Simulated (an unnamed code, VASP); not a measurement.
**BaF2 in VASP and in the unnamed code**

Contents of INCAR:

```
SYSTEM = BaF2
PREC = Accurate
ENCUT = 600
EDIFF = 1E-6
ISMEAR = -1
SIGMA = 0.02
LREAL = .False.
LASPH = .True.
NELM = 120
ALGO = Normal
ISIF = 2
LWAVE = .False.
LCHARG = .False.
GGA = PE
NBANDS = 19
GGA_COMPAT = .False.
```

The input KPOINTS:

```
regular mesh
0
Gamma
  8 8 8
  0 0 0
```

File POSCAR:

```
BaF2
1.0
    0.0000000000      3.1281354095      3.1281354095
    3.1281354095      0.0000000000      3.1281354095
    3.1281354095      3.1281354095      0.0000000000
Ba F
1 2
Direct
    0.0000000000      0.0000000000      0.0000000000
    0.2500000000      0.2500000000      0.2500000000
    0.7500000000      0.7500000000      0.7500000000
```

Input for the unnamed code:

```yaml
crystal:
  lattice:
    - [0.0, 3.1281354095, 3.1281354095]
    - [3.1281354095, 0.0, 3.1281354095]
    - [3.1281354095, 3.1281354095, 0.0]
  atoms:
    - { symbol: Ba, position: [0.0, 0.0, 0.0] }
    - { symbol: F, position: [0.25, 0.25, 0.25] }
    - { symbol: F, position: [0.75, 0.75, 0.75] }
kpoints:
  mp_grid: { grid: [8, 8, 8] }
  band_path:
    path:
      - [0.0, 0.0, 0.0]
      - [0.5, 0.0, 0.5]
      - [0.625, 0.25, 0.625]
      - [0.375, 0.375, 0.75]
      - [0.5, 0.5, 0.5]
      - [0.5, 0.25, 0.75]
      - [0.0, 0.229167, -0.229167]
    npoints: 1
hamiltonian:
  xc: pbe
scf:
  occupations: { method: fermi_dirac, width: 0.02 }
  n_extra_bands: 4
output:
  forces: true
  stress: true
  eigenvalues: true
```

Change from the starting cell: hydrostatic strain +1.0%.

Alike in both runs: task single point; functional PBE; k mesh 8 × 8 × 8; occupations fermi-dirac, width 0.02 eV; no spin polarisation.

|  | VASP | unnamed code |
| --- | --- | --- |
| version | VASP 6.6.1 | unnamed code |
| potentials or method | VASP PAW PBE potentials, release 64 (Ba_sv, F) | plane waves, PAW |
| plane-wave cutoff (eV) | 600 | 420 |
| valence electrons in the cell | 24 | 24 |

|  | VASP | unnamed code | unnamed code less VASP |
| --- | --- | --- | --- |
| gap on the k mesh at the Fermi level (eV) | 6.65 | 6.71 | +0.062 |
| pressure (GPa) | 0.6 | -0.3 | -0.88 |

The functional is the same, so the differences come from potentials, cutoffs and numerics.

Spin-orbit coupling is off throughout.

How long it took:

- unnamed code: 1 s of wall time on 2 threads of an AMD EPYC 7R13 (Zen 3), started by `dft run input.yaml --threads 2 --pin off --max-ram 20275MiB --backend cpu --events-out ev --progress --plain --runs-dir out`.

Each time is that of a single run on a shared host, so it is rough. A run may also have computed things that aren't shown. The unnamed code was a development build. These times show the scale of the cost.
